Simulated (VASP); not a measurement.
## TiAsS3: single point with PBE

TiAsS3:

```
CELL_PARAMETERS angstrom
4.71507 0.00000 0.00000
0.00000 4.71507 0.00000
0.00000 0.00000 4.71507
ATOMIC_POSITIONS crystal
Ti 0.00000 0.00000 0.00000
As 0.50000 0.50000 0.50000
S 0.50000 0.00000 0.00000
S 0.00000 0.00000 0.50000
S 0.00000 0.50000 0.00000
```

The cell was generated, and may not be a known phase.

```
Program                : VASP 6.6.1
Task                   : single point
Functional             : PBE
Potentials or basis    : VASP PAW PBE potentials, release 64 (Ti_sv, As, S)
Cutoff                 : 500 eV
k mesh                 : 3 × 3 × 3
Occupations            : gaussian, width 0.15 eV
Spin                   : collinear spin
Starting moments       : [1.0, 0.0, 0.0, 0.0, 0.0] μB
Dipole correction      : no
Further INCAR settings : ALGO = Normal; EDIFF = 1e-06; NBANDS = 30
```

| Property | Result |
| --- | --- |
| Pressure | -0.5 GPa |
| Net moment | 0.00 μB per cell |
| Valence electrons inside the program's atomic spheres | Ti 10.24; As 2.40; S 3.70 |

Levels at points of the mesh, in eV from the Fermi level:
Spin up:
```
           k point  band 14  band 15  band 16  band 17  band 18  band 19  band 20  band 21
(0.00, 0.00, 0.00)    -1.00    -0.91    -0.91    -0.91     0.08     0.08     0.08     1.51
```
Spin down:
```csv
k point,band 14,band 15,band 16,band 17,band 18,band 19,band 20,band 21
"(0.00, 0.00, 0.00)",-1.00,-0.91,-0.91,-0.91,0.08,0.08,0.08,1.51
```

It took 94 s on 1 thread of Intel Xeon 8481C, with other jobs on the host, peak memory 0.24 GiB.

Caveat: the k points lie up to 0.44 Å⁻¹ apart.
